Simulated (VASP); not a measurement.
# Tb4WO (F-43m) in VASP: further runs, part 2 of 2

VASP 6.6.1. Earlier steps stand in the parts before.

## 3. Single point, PBE

This run uses another cell than the first one, of 24.57 Å³/atom.

INCAR

```
SYSTEM = Tb4WO
PREC = Accurate
ENCUT = 600
EDIFF = 1E-6
ISMEAR = 0
SIGMA = 0.2
LREAL = .False.
LASPH = .True.
NELM = 200
ALGO = Normal
ISIF = 2
LWAVE = .False.
LCHARG = .True.
GGA = PE
LELF = .True.
LVHAR = .True.
NBANDS = 37
GGA_COMPAT = .False.
LMAXMIX = 6
```

KPOINTS

```
regular mesh
0
Gamma
  4 4 4
  0 0 0
```

POSCAR

```
Tb4WO
1.0
    0.0000000000      4.1929691382      4.1929691382
    4.1929691382      0.0000000000      4.1929691382
    4.1929691382      4.1929691382      0.0000000000
Tb W O
4 1 1
Direct
    0.3731308418      0.3731308418      0.3731308418
    0.3731308418      0.8806074745      0.3731308418
    0.8806074745      0.3731308418      0.3731308418
    0.3731308418      0.3731308418      0.8806074745
    0.0000000000      0.0000000000      0.0000000000
    0.7500000000      0.7500000000      0.7500000000
```

Potentials or basis: VASP PAW PBE potentials, release 64 (Tb_3, W_sv, O), 4f in core.

On the command line:

```bash
$ cat potpaw_PBE.64/Tb_3/POTCAR potpaw_PBE.64/W_sv/POTCAR potpaw_PBE.64/O/POTCAR > POTCAR
$ mpirun -np 1 vasp_std > vasp.out
```

OUTCAR:

```text
SYSTEM = Tb4WO
   PREC = Accurate
   ENCUT = 600
   EDIFF = 1E-6
   ISMEAR = 0
   LREAL = .False.
   LASPH = .True.
   NELM = 200
   ISIF = 2
   GGA = PE

 ion  position               nearest neighbor table
   1  0.373  0.373  0.373-   2 2.92   3 2.92   4 2.92   3 3.01   2 3.01   4 3.01   5 3.47   5 3.47
                             5 3.47
   2  0.373  0.881  0.373-   1 2.92   3 2.92   4 2.92   3 3.01   4 3.01   1 3.01   5 3.47   5 3.47
                             5 3.47
   3  0.881  0.373  0.373-   1 2.92   2 2.92   4 2.92   2 3.01   4 3.01   1 3.01   5 3.47   5 3.47
                             5 3.47
   4  0.373  0.373  0.881-   1 2.92   2 2.92   3 2.92   2 3.01   3 3.01   1 3.01   5 3.47   5 3.47
                             5 3.47
   5  0.000  0.000  0.000-   2 3.47   3 3.47   4 3.47   1 3.47   1 3.47   1 3.47   2 3.47   3 3.47
                             4 3.47   3 3.47   2 3.47   4 3.47
   6  0.750  0.750  0.750-

  LATTYP: Found a face centered cubic cell.
 ALAT       =     8.3859382764

  Lattice vectors:

 A1 = (   0.0000000000,   4.1929691382,   4.1929691382)
 A2 = (   4.1929691382,   0.0000000000,   4.1929691382)
 A3 = (   4.1929691382,   4.1929691382,   0.0000000000)
[... 169 lines left out ...]
 cond. band min:       3.7519786191   @ k =  -0.2500   0.5000   0.2500
 fundamental gap:      0.0607438578
 Fermi energy:         3.7378238068

 k-point     1 :       0.0000    0.0000    0.0000
  band No.  band energies     occupation
      1     -70.2464      2.00000
      2     -34.3515      2.00000
      3     -34.3515      2.00000
      4     -34.3515      2.00000
      5     -20.7415      2.00000
      6     -19.4453      2.00000
[... 309 lines left out ...]
     36       5.8380      0.00000
     37       6.0295      0.00000

------------------------ aborting loop because EDIFF is reached ----------------------------------------

  FORCE on cell =-STRESS in cart. coord.  units (eV):
  Direction    XX          YY          ZZ          XY          YZ          ZX
  --------------------------------------------------------------------------------------
  -------------------------------------------------------------------------------------
  Total        0.8929441      0.8929441      0.8929441      0.0000000      0.0000000      0.0000000
  in kB        9.7037563      9.7037563      9.7037563      0.0000000      0.0000000      0.0000000
  external PRESSURE =       9.7037563 kB  Pullay stress =       0.0000000 kB

 VOLUME and BASIS-vectors are now :
 -----------------------------------------------------------------------------
  energy-cutoff  :      600.00
  volume of cell :      147.43
      direct lattice vectors                 reciprocal lattice vectors
     0.000000000  4.192969138  4.192969138    -0.119247241  0.119247241  0.119247241
     4.192969138  0.000000000  4.192969138     0.119247241 -0.119247241  0.119247241
     4.192969138  4.192969138  0.000000000     0.119247241  0.119247241 -0.119247241

 POSITION                                       TOTAL-FORCE (eV/Angst)
 -----------------------------------------------------------------------------------
      3.12905      3.12905      3.12905         0.024099      0.024099      0.024099
      5.25689      3.12905      5.25689        -0.024099      0.024099     -0.024099
      3.12905      5.25689      5.25689         0.024099     -0.024099     -0.024099
      5.25689      5.25689      3.12905        -0.024099     -0.024099      0.024099
      0.00000      0.00000      0.00000        -0.000000     -0.000000     -0.000000
      6.28945      6.28945      6.28945        -0.000000     -0.000000     -0.000000
 -----------------------------------------------------------------------------------
    total drift:                                0.000000      0.000000      0.000000

  FREE ENERGIE OF THE ION-ELECTRON SYSTEM (eV)
  ---------------------------------------------------
  free  energy   TOTEN  =       -29.2683458565 eV

  energy  without entropy=      -29.1252283183  energy(sigma->0) =      -29.19678709
```

OSZICAR:

```text
N       E                     dE             d eps       ncg     rms          rms(c)
DAV:   1     0.398071969931E+03    0.39807E+03   -0.28718E+04   592   0.160E+03
DAV:   2     0.670571192010E+00   -0.39740E+03   -0.38800E+03   607   0.461E+02
DAV:   3    -0.333997185604E+02   -0.34070E+02   -0.32417E+02   792   0.910E+01
DAV:   4    -0.354020151592E+02   -0.20023E+01   -0.19398E+01   739   0.175E+01
DAV:   5    -0.354577119767E+02   -0.55697E-01   -0.55243E-01   792   0.275E+00    0.411E+01
DAV:   6    -0.466237958723E+02   -0.11166E+02   -0.16851E+02   707   0.285E+01    0.309E+01
DAV:   7    -0.303304362471E+02    0.16293E+02   -0.11260E+02   772   0.256E+01    0.169E+01
DAV:   8    -0.297673844059E+02    0.56305E+00   -0.87023E+00   795   0.893E+00    0.144E+01
DAV:   9    -0.293127880074E+02    0.45460E+00   -0.41005E+00   787   0.557E+00    0.249E+00
DAV:  10    -0.292841136021E+02    0.28674E-01   -0.47912E-01   809   0.210E+00    0.132E+00
DAV:  11    -0.292743192700E+02    0.97943E-02   -0.11427E-01   880   0.119E+00    0.727E-01
DAV:  12    -0.292695305717E+02    0.47887E-02   -0.29331E-02   830   0.593E-01    0.285E-01
DAV:  13    -0.292684481425E+02    0.10824E-02   -0.76676E-03   736   0.239E-01    0.106E-01
DAV:  14    -0.292683453780E+02    0.10276E-03   -0.72176E-04   779   0.101E-01    0.296E-02
DAV:  15    -0.292683587719E+02   -0.13394E-04   -0.99185E-05   704   0.405E-02    0.367E-02
DAV:  16    -0.292683467480E+02    0.12024E-04   -0.87510E-05   744   0.319E-02    0.153E-02
DAV:  17    -0.292683456473E+02    0.11007E-05   -0.93664E-06   632   0.111E-02    0.411E-03
DAV:  18    -0.292683458565E+02   -0.20921E-06   -0.77682E-07   424   0.374E-03
   1 F= -.29268346E+02 E0= -.29196787E+02  d E =-.143118E+00
```

stdout:

```text
POSCAR found type information on POSCAR TbW O
 POSCAR found :  3 types and       6 ions
 scaLAPACK will be used
 LDA part: xc-table for (Slater+PW92), standard interpolation
 POSCAR, INCAR and KPOINTS ok, starting setup
 FFT: planning ... GRIDC
 FFT: planning ... GRID_SOFT
 FFT: planning ... GRID
 WAVECAR not read
 entering main loop
```

Wall time 86 s (1 thread of Intel Xeon Platinum 8488C (Sapphire Rapids), shared host); peak memory 0.34 GiB.

Results:

| Property | Result |
| --- | --- |
| Free energy | -29.2683 eV |
| Pressure | 1.0 GPa |
| Largest force | 0.042 eV/Å |
| Band gap on the k mesh | zero (bands 28 and 29 overlap by 0.06 eV) |

Forces on the atoms (eV/Å):
```
Tb   0.024  0.024  0.024
Tb  -0.024  0.024 -0.024
Tb   0.024 -0.024 -0.024
Tb  -0.024 -0.024  0.024
W    0.000  0.000  0.000
O    0.000  0.000  0.000
```

Levels at points of the mesh, in eV from the Fermi level:
| k point | band 25 | band 26 | band 27 | band 28 | band 29 | band 30 | band 31 | band 32 |
| --- | --- | --- | --- | --- | --- | --- | --- | --- |
| (0.00, 0.00, 0.00) | -1.83 | -0.51 | -0.51 | 0.07 | 0.07 | 0.07 | 0.60 | 0.60 |
| (0.50, 0.00, 0.00) | -1.11 | -0.69 | -0.69 | -0.32 | 0.24 | 0.24 | 0.68 | 0.99 |
| (0.50, 0.50, 0.00) | -0.88 | -0.55 | -0.50 | -0.47 | 0.12 | 0.76 | 0.76 | 1.22 |

Caveat: spin-orbit coupling is left out, which moves the levels of the heavy elements; the 4f electrons are frozen in the core, so they carry no moment and show no levels; the run has no spin polarisation. Spin polarisation is off, so any magnetic state and its effect on volume and gap are missing.
